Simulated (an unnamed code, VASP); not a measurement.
# Two plane-wave programs on WS2

The input POSCAR:

```
WS2
1.0
    3.1835163552      0.0000000000      0.0000000000
   -1.5917581776      2.7570060369      0.0000000000
    0.0000000000      0.0000000000     16.9505778900
W S
1 2
Direct
    0.0000000000      0.0000000000      0.0000000000
    0.3333333333      0.6666666667      0.0920005100
    0.3333333333      0.6666666667      0.9079994900
```

Contents of INCAR.step1:

```
PREC = Accurate
ENCUT = 520
EDIFF = 1E-5
ISMEAR = -1
SIGMA = 0.05
LREAL = F
LASPH = T
NELM = 100
ALGO = Normal
ISIF = 2
LWAVE = T
LCHARG = F
GGA = PE
NBANDS = 20
```

Contents of INCAR.step2:

```
PREC = Accurate
ENCUT = 520
EDIFF = 1E-6
ISMEAR = -1
SIGMA = 0.05
LREAL = F
LASPH = T
NELM = 100
ALGO = Normal
ISIF = 2
LWAVE = F
LCHARG = F
METAGGA = R2SCAN
LHFCALC = T
AEXX = 0.5
LMIXTAU = T
PRECFOCK = Normal
ISTART = 1
NBANDS = 20
```

File KPOINTS:

```
Automatic mesh
0
Gamma
  5 5 1
```

input.yaml

```yaml
crystal:
  lattice:
    - [3.1835163552, 0.0, 0.0]
    - [-1.5917581776, 2.7570060369, 0.0]
    - [0.0, 0.0, 16.95057789]
  atoms:
    - { symbol: W, position: [0.0, 0.0, 0.0] }
    - { symbol: S, position: [0.3333333333, 0.6666666667, 0.09200051] }
    - { symbol: S, position: [0.3333333333, 0.6666666667, 0.90799949] }
hamiltonian:
  xc: r2scan50
  pseudopotentials: { kind: paw }
kpoints:
  mp_grid: { grid: [5, 5, 1] }
  band_path:
    path:
      - [[0.0, 0.0, 0.0], [0.5, 0.0, 0.0], [0.3333333333, 0.3333333333, 0.0], [0.0, 0.0, 0.0], [0.0, 0.0, 0.5], [0.5, 0.0, 0.5], [0.3333333333, 0.3333333333, 0.5], [0.0, 0.0, 0.5]]
      - [[0.5, 0.0, 0.5], [0.5, 0.0, 0.0]]
      - [[0.3333333333, 0.3333333333, 0.0], [0.3333333333, 0.3333333333, 0.5]]
    npoints: 4
scf:
  occupations: { method: fermi_dirac, width: 0.05 }
  n_extra_bands: 7
output:
  forces: true
  stress: true
  eigenvalues: true
  fatbands: false
```

Alike in both runs: functional r2SCAN50; k mesh 5 × 5 × 1; occupations fermi-dirac, width 0.05 eV; no spin polarisation.

```csv
,VASP,unnamed code
version,VASP 6.6.1,unnamed code
potentials or method,"VASP PAW PBE potentials, release 64 (W_sv, S)",unnamed-code PAW
plane-wave cutoff (eV),520,500
valence electrons in the cell,26,26
task,single point,band structure
```

|  | VASP | unnamed code | unnamed code less VASP |
| --- | --- | --- | --- |
| gap on the k mesh at the Fermi level (eV) | 4.99 | 4.92 | -0.072 |
| rms of the force components (eV/Å) | 0.378 | 0.341 | -0.0371 |

VASP's potentials were made for PBE, not for r2SCAN50. Atom by atom the forces differ by 0.037 eV/Å (rms over components).

The k mesh is coarse, so the values compare programs but aren't converged. Neither program's run includes spin-orbit coupling.

Time and hardware:

- unnamed code: 10.0 min of wall time on 2 threads of an Intel Xeon at 2.5 GHz (Skylake/Cascade Lake), started by `dft run input.yaml --threads 2 --pin off --max-ram 5632MiB --backend cpu --events-out ev --progress --plain --runs-dir out`.

Each run was timed once on a host shared with other jobs, which can slow it. A run may also have computed things that aren't shown. The unnamed code was a development build. These times show the scale of the cost.
